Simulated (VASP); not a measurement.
Input of a VASP 6.6.1 run:

The input INCAR:

```
SYSTEM = SiCl4
PREC = Accurate ; ENCUT = 520
EDIFF = 1E-7 ; ISMEAR = 0
SIGMA = 0.005 ; LREAL = .False.
LASPH = .True. ; NELM = 100
ALGO = Normal ; ISIF = 2
LWAVE = .False. ; LCHARG = .True.
GGA = PE ; IVDW = 12
LELF = .True. ; LVHAR = .True.
ISYM = 0 ; NBANDS = 24
```

KPOINTS

```
regular mesh
0
Gamma
  1 1 1
  0 0 0
```

POSCAR

```
SiCl4
1.0
   14.0000000000      0.0000000000      0.0000000000
    0.0000000000     14.5000000000      0.0000000000
    0.0000000000      0.0000000000     15.0000000000
Si Cl
1 4
Direct
    0.4997358814      0.4998501551      0.4998560598
    0.5833716846      0.5815088237      0.5778897620
    0.5839920437      0.4184670823      0.4221246002
    0.4157971758      0.5802420705      0.4208771072
    0.4157949391      0.4191168651      0.5785050611
```

Potentials or basis: VASP PAW PBE potentials, release 64 (Si, Cl).

Command:

```console
$ cat potpaw_PBE.64/Si/POTCAR potpaw_PBE.64/Cl/POTCAR > POTCAR
$ mpirun -np 1 vasp_gam > vasp.out
```

(1) What does it give for the gap between the frontier levels?

(2) Predict the largest force.

## Answers

(1) 6.17 eV.

(2) 0.045 eV/Å.

The PBE+D3(BJ) single point behind this (5 atoms in its input) took 7.1 min on one MPI rank of AMD EPYC 7571. The host was shared, so the time is rough.
